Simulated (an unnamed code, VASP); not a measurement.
CdSe in VASP and in the unnamed code

File POSCAR:

```
CdSe
1.0
    4.3000000000      0.0000000000      0.0000000000
   -2.1500000000      3.7239092363      0.0000000000
    0.0000000000      0.0000000000      7.0200000000
Cd Se
2 2
Direct
    0.6666666667      0.3333333333      0.5000000000
    0.3333333333      0.6666666667      0.0000000000
    0.6666666667      0.3333333333      0.8850000000
    0.3333333333      0.6666666667      0.3850000000
```

Contents of INCAR.step1:

```
PREC = Accurate
ENCUT = 600
ISMEAR = -1
SIGMA = 0.05
LREAL = F
LASPH = T
NELM = 100
GGA = PE
ALGO = Normal
EDIFF = 1E-4
LWAVE = T
LCHARG = F
```

Contents of INCAR.step2:

```
PREC = Accurate
ENCUT = 600
EDIFF = 1E-7
ISMEAR = -1
SIGMA = 0.05
LREAL = F
LASPH = T
NELM = 100
ALGO = Normal
ISIF = 3
LWAVE = F
LCHARG = F
METAGGA = R2SCAN
LMIXTAU = T
IVDW = 13
VDW_S6 = 1.0
VDW_S8 = 0.6018749
VDW_A1 = 0.51559235
VDW_A2 = 5.77342911
IBRION = 2
NSW = 60
EDIFFG = -0.01
ISTART = 1
```

File KPOINTS:

```
Automatic mesh
0
Gamma
  7 7 4
```

input.yaml

```yaml
crystal:
  lattice:
    - [4.3, 0.0, 0.0]
    - [-2.15, 3.7239092363, 0.0]
    - [0.0, 0.0, 7.02]
  atoms:
    - { symbol: Cd, position: [0.6666666667, 0.3333333333, 0.5] }
    - { symbol: Cd, position: [0.3333333333, 0.6666666667, 0.0] }
    - { symbol: Se, position: [0.6666666667, 0.3333333333, 0.885] }
    - { symbol: Se, position: [0.3333333333, 0.6666666667, 0.385] }
hamiltonian:
  xc: r2scan
  pseudopotentials: { kind: paw }
  dispersion: d4
kpoints:
  mp_grid: { grid: [7, 7, 4] }
scf:
  occupations: { method: fermi_dirac, width: 0.05 }
output:
  forces: true
  stress: true
  write_density: true
  write_potential: true
  elf: true
  volumetric_format: npy
relax:
  f_tol: 0.01
  max_steps: 40
  cell: { stress_tol: 0.05 }
```

Alike in both runs: task relaxation of cell and atoms; functional r2SCAN; dispersion D4; k mesh 7 × 7 × 4; occupations fermi-dirac, width 0.05 eV; no spin polarisation.

|  | VASP | unnamed code |
| --- | --- | --- |
| version | VASP 6.6.1 | unnamed code |
| potentials or method | VASP PAW PBE potentials, release 64 (Cd, Se) | unnamed-code PAW |
| plane-wave cutoff (eV) | 600 | 500 |
| valence electrons in the cell | 36 | 72 |

The unnamed code gave:

```
gap on the k mesh at the Fermi level, each at its own relaxed structure (eV)  : 1.13
relaxed volume (Å³/atom)                                                      : 28.54
relaxed length of the cell vector where the two differ most in proportion (Å) : 7.045
```

Problem. Which values does VASP return?

Solution. gap on the k mesh at the Fermi level, each at its own relaxed structure (eV): 1.12; relaxed volume (Å³/atom): 28.62; relaxed length of the cell vector where the two differ most in proportion (Å): 7.055.

VASP's potentials were made for PBE, not for r2SCAN. VASP's potentials hold 36 valence electrons a cell and the unnamed code's 72, so a difference there can come from the potentials and not from the codes.

Noted on the unnamed code's run: odd divisions of the mesh miss points on the zone boundary, where band edges often lie, so the gap on the mesh can be too wide; the plane-wave basis is chosen anew once the cell has moved, so the energies of steps on either side of that aren't comparable.

Time and hardware:

|  | VASP | unnamed code |
| --- | --- | --- |
| wall time | not given | 21 s |
| run on | 1 core | 2 threads |
| processor | Intel Xeon Platinum 8259CL (Skylake/Cascade Lake) | Intel Xeon 6975P-C (Granite Rapids) |
| launch command | `mpirun -np 1 vasp_std > vasp.out` | `dft run input.yaml --threads 2 --pin off --max-ram 5120MiB --backend cpu --events-out ev --progress --plain --runs-dir out` |

Each run was timed once on a host shared with other jobs, which can slow it. The unnamed code's time covers its whole relaxation, of 4 steps. The unnamed code was a development build. These times show the scale of the cost.
